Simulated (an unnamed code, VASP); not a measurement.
# Two plane-wave programs on Ta3N5

```
Ta N
1.0
     1.93891   -5.10774    0.00000
     1.93891    5.10774    0.00000
     0.00000    0.00000   10.23711
Ta N
6 10
Direct
  0.80121 0.19879 0.25000
  0.19879 0.80121 0.75000
  0.86630 0.13370 0.55929
  0.13370 0.86630 0.05929
  0.13370 0.86630 0.44071
  0.86630 0.13370 0.94071
  0.23583 0.76417 0.25000
  0.76417 0.23583 0.75000
  0.95300 0.04700 0.11993
  0.04700 0.95300 0.61993
  0.04700 0.95300 0.88007
  0.95300 0.04700 0.38007
  0.69130 0.30870 0.07329
  0.30870 0.69130 0.57329
  0.30870 0.69130 0.92671
  0.69130 0.30870 0.42671
```

Alike in both runs: functional PBEsol; k mesh 8 × 8 × 4; no spin polarisation.

The unnamed code relaxed the structure, and its values are those at the end. VASP's run is a single point on that final structure, the one shown.

|  | VASP | unnamed code |
| --- | --- | --- |
| version | VASP 6.6.1 | unnamed code |
| potentials or method | VASP PAW PBE potentials, release 64 (Ta_pv, N) | scalar-relativistic, plane waves, PAW |
| plane-wave cutoff (eV) | 520 | 420 |
| occupations | gaussian, width 0.01 eV | fixed |
| valence electrons in the cell | 116 | 128 |

|  | VASP | unnamed code | unnamed code less VASP |
| --- | --- | --- | --- |
| gap on the k mesh at the Fermi level (eV) | 1.13 | 1.15 | +0.024 |
| least direct gap on the mesh (eV) | 1.39 | 1.42 | +0.023 |
| pressure (GPa) | 0.8 | 0.0 | -0.84 |
| rms of the force components (eV/Å) | 0.021 | 0.000 | -0.0205 |

VASP's potentials were made for PBE, not for PBEsol. VASP's potentials hold 116 valence electrons a cell and the unnamed code's 128, so a difference there can come from the potentials and not from the codes.

Spin-orbit coupling is off throughout.

How long it took:

- unnamed code: 114 s of wall time on 8 threads of an AMD EPYC (Zen 3), started by `dft run input.yaml --threads 8 --pin off --max-ram 22528MiB --backend cpu --events-out ev --progress --plain --runs-dir out`.

Each time is that of a single run on a shared host, so it is rough. The unnamed code's time covers its whole relaxation, of 4 steps. The unnamed code was a development build. These times show the scale of the cost.
